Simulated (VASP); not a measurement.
# LiBr (Fm-3m) in VASP: a series of runs, part 2 of 2

VASP 6.6.1. Earlier steps stand in the parts before.

### Step 5. Single point, LDA

Input file INCAR:

```
SYSTEM = LiBr
PREC     = Accurate       ! precision mode
ENCUT    = 750            ! plane-wave cutoff, eV
EDIFF    = 1E-6           ! SCF threshold, eV
ISMEAR   = -1             ! smearing method
SIGMA    = 0.05           ! smearing width, eV
LREAL    = .FALSE.        ! projectors in reciprocal space
LASPH    = .TRUE.         ! aspherical terms in the spheres
NELM     = 120            ! most SCF steps
ALGO     = Normal         ! electronic algorithm
ISIF     = 2              ! what is computed and relaxed
LWAVE    = .FALSE.        ! write WAVECAR
LCHARG   = .TRUE.         ! write CHGCAR
LELF     = .TRUE.         ! ELF
LVHAR    = .TRUE.       
NBANDS   = 12             ! bands
GGA_COMPAT= .FALSE.
```

Input file KPOINTS:

```
Automatic mesh
0
G
  8 8 8
  0 0 0
```

Input file POSCAR:

```
LiBr
1.0
    0.0000000000      2.7506500000      2.7506500000
    2.7506500000      0.0000000000      2.7506500000
    2.7506500000      2.7506500000      0.0000000000
Br Li
1 1
Direct
    0.5000000000      0.5000000000      0.5000000000
    0.0000000000      0.0000000000      0.0000000000
```

Potentials or basis: VASP PAW LDA potentials, release 64 (Br, Li_sv).

On the command line:

```console
cat potpaw_LDA.64/Br/POTCAR potpaw_LDA.64/Li_sv/POTCAR > POTCAR
mpirun -np 1 vasp_std > vasp.out
```

OUTCAR:

```text
SYSTEM = LiBr
   PREC = Accurate
   ENCUT = 750
   EDIFF = 1E-6
   ISMEAR = -1
   LREAL = .FALSE.
   LASPH = .TRUE.
   NELM = 120
   ISIF = 2

 ion  position               nearest neighbor table
   1  0.500  0.500  0.500-
   2  0.000  0.000  0.000-

  LATTYP: Found a face centered cubic cell.
 ALAT       =     5.5013000000

  Lattice vectors:

 A1 = (   0.0000000000,   2.7506500000,   2.7506500000)
 A2 = (   2.7506500000,   0.0000000000,   2.7506500000)
 A3 = (   2.7506500000,   2.7506500000,   0.0000000000)

Analysis of symmetry for initial positions (statically):
=====================================================================
 Subroutine PRICEL returns:
 Original cell was already a primitive cell.

 Routine SETGRP: Setting up the symmetry group for a
 face centered cubic supercell.

 Subroutine GETGRP returns: Found 48 space group operations
 (whereof 48 operations were pure point group operations)
 out of a pool of 48 trial point group operations.

The static configuration has the point symmetry O_h .

Analysis of symmetry for dynamics (positions and initial velocities):
=====================================================================
 Subroutine PRICEL returns:
 Original cell was already a primitive cell.

 Routine SETGRP: Setting up the symmetry group for a
 face centered cubic supercell.

 Subroutine GETGRP returns: Found 48 space group operations
 (whereof 48 operations were pure point group operations)
 out of a pool of 48 trial point group operations.

The dynamic configuration has the point symmetry O_h .

 Subroutine INISYM returns: Found 48 space group operations
 (whereof 48 operations are pure point group operations),
 and found     1 'primitive' translations

----------------------------------------------------------------------------------------

[... 116 lines left out ...]
   LORBIT       =      0    0 simple, 1 ext, 2 COOP (PROOUT), +10 PAW based schemes
   GGA     = CA    functional components
   LHFCALC =     F    Hartree Fock is set to
   AEXX    =    0.0000 exact exchange contribution
   IVDW    =     0    specifies the selected vdW correction
   LEPSILON=     F    determine dielectric tensor
   LRPA    =     F    only Hartree local field effects (RPA)
 non-spin polarized calculation
  energy-cutoff  :      750.00
  volume of cell :       41.62
 maximum number of plane-waves:      1964
   NGX = 17   NGY = 17   NGZ = 17

 number of electron      10.0000001 magnetization

 Free energy of the ion-electron system (eV)
  ---------------------------------------------------
  ext. energy  EPLUGINS =         0.00000000
  ---------------------------------------------------
  free energy    TOTEN  =        -7.33235807 eV

  energy without entropy =       -7.33235807  energy(sigma->0) =       -7.33235807

 E-fermi :   1.4066     XC(G=0):  -8.7892

 val. band max:        0.2819543238   @ k =   0.0000   0.0000   0.0000
 cond. band min:       4.9411829647   @ k =   0.0000   0.0000   0.0000
 fundamental gap:      4.6592286409
 Fermi energy:         1.4066432663

 k-point     1 :       0.0000    0.0000    0.0000
  band No.  band energies     occupation
      1     -43.0464      2.00000
      2     -13.1781      2.00000
      3       0.2820      2.00000
      4       0.2820      2.00000
      5       0.2820      2.00000
      6       4.9412      0.00000
      7      10.6335      0.00000
      8      10.6335      0.00000
      9      10.6335      0.00000
     10      12.2189      0.00000
     11      12.2189      0.00000
     12      12.2189      0.00000
[... 331 lines left out ...]
 k-point    24 :      -0.3750    0.2500    0.1250
  band No.  band energies     occupation
      1     -43.0451      2.00000
      2     -12.6111      2.00000
      3      -2.3721      2.00000
      4      -1.0983      2.00000
      5      -0.3381      2.00000
      6       7.0899      0.00000
      7       7.9773      0.00000
      8       9.2838      0.00000
      9      10.7534      0.00000
     10      13.6345      0.00000
     11      13.9969      0.00000
     12      16.7710      0.00000

 [... further k-points ...]

------------------------ aborting loop because EDIFF is reached ----------------------------------------

  FORCE on cell =-STRESS in cart. coord.  units (eV):
  Direction    XX          YY          ZZ          XY          YZ          ZX
  --------------------------------------------------------------------------------------
  -------------------------------------------------------------------------------------
  Total       -0.7328778     -0.7328778     -0.7328778      0.0000000     -0.0000000      0.0000000
  in kB      -28.2102009    -28.2102009    -28.2102009      0.0000000     -0.0000000      0.0000000
  external PRESSURE =     -28.2102009 kB  Pullay stress =       0.0000000 kB

 VOLUME and BASIS-vectors are now :
 -----------------------------------------------------------------------------
  energy-cutoff  :      750.00
  volume of cell :       41.62
      direct lattice vectors                 reciprocal lattice vectors
     0.000000000  2.750650000  2.750650000    -0.181775217  0.181775217  0.181775217
     2.750650000  0.000000000  2.750650000     0.181775217 -0.181775217  0.181775217
     2.750650000  2.750650000  0.000000000     0.181775217  0.181775217 -0.181775217

 POSITION                                       TOTAL-FORCE (eV/Angst)
 -----------------------------------------------------------------------------------
      2.75065      2.75065      2.75065         0.000000      0.000000     -0.000000
      0.00000      0.00000      0.00000        -0.000000     -0.000000      0.000000
 -----------------------------------------------------------------------------------
    total drift:                                0.000000      0.000000      0.000000

  FREE ENERGIE OF THE ION-ELECTRON SYSTEM (eV)
  ---------------------------------------------------
  free  energy   TOTEN  =        -7.3323580707 eV

  energy  without entropy=       -7.3323580706  energy(sigma->0) =       -7.33235807
```

OSZICAR:

```text
N       E                     dE             d eps       ncg     rms          rms(c)
DAV:   1     0.490944215322E+02    0.49094E+02   -0.46713E+03   696   0.949E+02
DAV:   2    -0.398573310644E+01   -0.53080E+02   -0.50970E+02   884   0.155E+02
DAV:   3    -0.727867355934E+01   -0.32929E+01   -0.32819E+01   904   0.402E+01
DAV:   4    -0.737540774617E+01   -0.96734E-01   -0.96698E-01   980   0.652E+00
DAV:   5    -0.737604777689E+01   -0.64003E-03   -0.64003E-03   884   0.568E-01    0.194E+00
DAV:   6    -0.733844655611E+01    0.37601E-01   -0.53034E-02   856   0.976E-01    0.118E+00
DAV:   7    -0.733240878507E+01    0.60378E-02   -0.25600E-02  1040   0.758E-01    0.408E-01
DAV:   8    -0.733236290144E+01    0.45884E-04   -0.20112E-03   868   0.270E-01    0.574E-02
DAV:   9    -0.733235299125E+01    0.99102E-05   -0.82937E-05   912   0.561E-02    0.195E-02
DAV:  10    -0.733235819974E+01   -0.52085E-05   -0.51322E-06   816   0.152E-02    0.604E-03
DAV:  11    -0.733235807066E+01    0.12907E-06   -0.87773E-07   488   0.594E-03
   1 F= -.73323581E+01 E0= -.73323581E+01  d E =-.206656E-10
```

It took 42 s on 1 thread of AMD EPYC 7R43 (Zen 3), shared host; peak memory 0.14 GiB.

Results:

```yaml
Free_energy: -7.3324 eV
Pressure: -2.8 GPa
Band_gap_on_the_k_mesh: 4.66 eV
```

Levels at points of the mesh, in eV from the valence-band top:
| k point | band 2 | band 3 | band 4 | band 5 | band 6 | band 7 | band 8 | band 9 |
| --- | --- | --- | --- | --- | --- | --- | --- | --- |
| (0.00, 0.00, 0.00) | -13.46 | 0.00 | 0.00 | 0.00 | 4.66 | 10.35 | 10.35 | 10.35 |
| (0.50, 0.00, 0.00) | -12.99 | -2.94 | -0.26 | -0.26 | 5.35 | 7.89 | 7.89 | 11.53 |
| (0.50, 0.50, 0.00) | -12.79 | -2.95 | -1.16 | -1.16 | 6.07 | 6.90 | 11.35 | 12.14 |

### Step 6. The runs side by side

```csv
task,level,potentials or basis,spin,cell,k mesh,smearing,gap on the mesh (eV),pressure (GPa),moment (μB)
single point,PBE,"VASP PAW PBE potentials, release 64 (Br, Li_sv)",off,"a = 3.890 Å, angles 60.0°, 2 atoms",8 × 8 × 8,fermi-dirac 0.05 eV,4.94,0.1,-
single point,PBEsol+D3(BJ),"VASP PAW PBE potentials, release 64 (Br, Li_sv)","non-collinear, zero start, SOC","a = 3.752 Å, angles 60.0°, 2 atoms",5 × 5 × 5,gaussian 0.01 eV,-,0.0,0.00
relaxation of cell and atoms,PBEsol+D3(BJ),"VASP PAW PBE potentials, release 64 (Br, Li_sv)","non-collinear, zero start, SOC","relaxed from a = 3.890 Å, angles 60.0°, 2 atoms",5 × 5 × 5,gaussian 0.01 eV,-,0.0,0.00
single point,LDA,"VASP PAW LDA potentials, release 64 (Br, Li_sv)",off,"a = 3.890 Å, angles 60.0°, 2 atoms",8 × 8 × 8,fermi-dirac 0.05 eV,4.66,-2.8,-
```

Alike in all rows: cutoff (eV) 750.

Caveats: some runs use coarse meshes; the PAW data sets were made with another functional, which shifts forces and pressure a little (at least some runs).

Total energies depend on the potentials used, so only differences within one code and one set of settings carry meaning.
